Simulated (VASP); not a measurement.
Set up this calculation in VASP 6.6.1, as the native input.

| Property | Result |
| --- | --- |
| Task | single point |
| Functional | PBE |
| Potentials or basis | VASP PAW PBE potentials, release 64 (Nb_sv, C) |
| Cutoff | 600 eV |
| k mesh | 10 × 10 × 10 |
| Occupations | fermi-dirac, width 0.05 eV |
| Spin | no spin polarisation |
| Dipole correction | no |
| Further INCAR settings | ALGO = Normal; EDIFF = 1e-06; NBANDS = 16 |

The structure of NbC (Niobocarbide) lies in POSCAR:

```
NbC
1.0
    0.0000000000      2.2195525683      2.2195525683
    2.2195525683      0.0000000000      2.2195525683
    2.2195525683      2.2195525683      0.0000000000
Nb C
1 1
Direct
    0.0000000000      0.0000000000      0.0000000000
    0.5000000000      0.5000000000      0.5000000000
```

One way to write it, as run:

INCAR

```
SYSTEM = NbC
  PREC = Accurate
  ENCUT = 600
  EDIFF = 1E-6
  ISMEAR = -1
  SIGMA = 0.05
  LREAL = .FALSE.
  LASPH = .TRUE.
  NELM = 120
  ALGO = Normal
  ISIF = 2
  LWAVE = .FALSE.
  LCHARG = .FALSE.
  GGA = PE
  NBANDS = 16
  GGA_COMPAT = .FALSE.
```

KPOINTS

```
Automatic mesh
0
G
  10 10 10
  0 0 0
```

Potentials or basis: VASP PAW PBE potentials, release 64 (Nb_sv, C).

Run with:

```bash
$ cat potpaw_PBE.64/Nb_sv/POTCAR potpaw_PBE.64/C/POTCAR > POTCAR
$ mpirun -np 1 vasp_std > vasp.out
```

Results of the run:

| Item | Value |
| --- | --- |
| Pressure | 9.1 GPa |

It took 23 s on 1 thread of Intel Xeon 6975P-C, on a shared host, peak memory 0.17 GiB.
